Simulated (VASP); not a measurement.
Wanted: the native input for a VASP 6.6.1 run.

| Quantity | Value |
| --- | --- |
| Task | single point |
| Functional | LDA |
| Potentials or basis | VASP PAW LDA potentials, release 64 (Sn_d, Se) |
| Cutoff | 500 eV |
| k mesh | 8 × 8 × 8 |
| Occupations | gaussian, width 0.01 eV |
| Spin | no spin polarisation |
| Dipole correction | no |
| Further INCAR settings | ALGO = Normal; EDIFF = 1e-06; NBANDS = 17 |

The structure of SnSe lies in POSCAR:

```
SnSe
1.0
    0.0000000000      2.8448017095      2.8448017095
    2.8448017095      0.0000000000      2.8448017095
    2.8448017095      2.8448017095      0.0000000000
Sn Se
1 1
Direct
    0.0000000000      0.0000000000      0.0000000000
    0.5000000000      0.5000000000      0.5000000000
```

The input as run:

INCAR

```
ALGO = Normal
EDIFF = 1E-6
ENCUT = 500
GGA_COMPAT = F
ISIF = 2
ISMEAR = 0
LASPH = T
LCHARG = F
LREAL = F
LWAVE = F
NBANDS = 17
NELM = 120
PREC = Accurate
SIGMA = 0.01
```

KPOINTS

```
k-points
0
Gamma
  8 8 8
```

Potentials or basis: VASP PAW LDA potentials, release 64 (Sn_d, Se).

The run is started by

```sh
$ cat potpaw_LDA.64/Sn_d/POTCAR potpaw_LDA.64/Se/POTCAR > POTCAR
$ mpirun -np 1 vasp_std > vasp.out
```

Results of the run:

```json
{"Pressure": "8.2 GPa", "Band gap on the k mesh": "0.60 eV (least direct gap 0.73 eV)"}
```

Caveat: the cell stands under pressure; semilocal functionals underestimate gaps, and a narrow one can read as zero; spin-orbit coupling is left out, which moves the levels of the heavy elements.

It took 15 s on 1 thread of AMD EPYC 7R13 Processor (Zen 3) (shared host), peak memory 0.13 GiB.
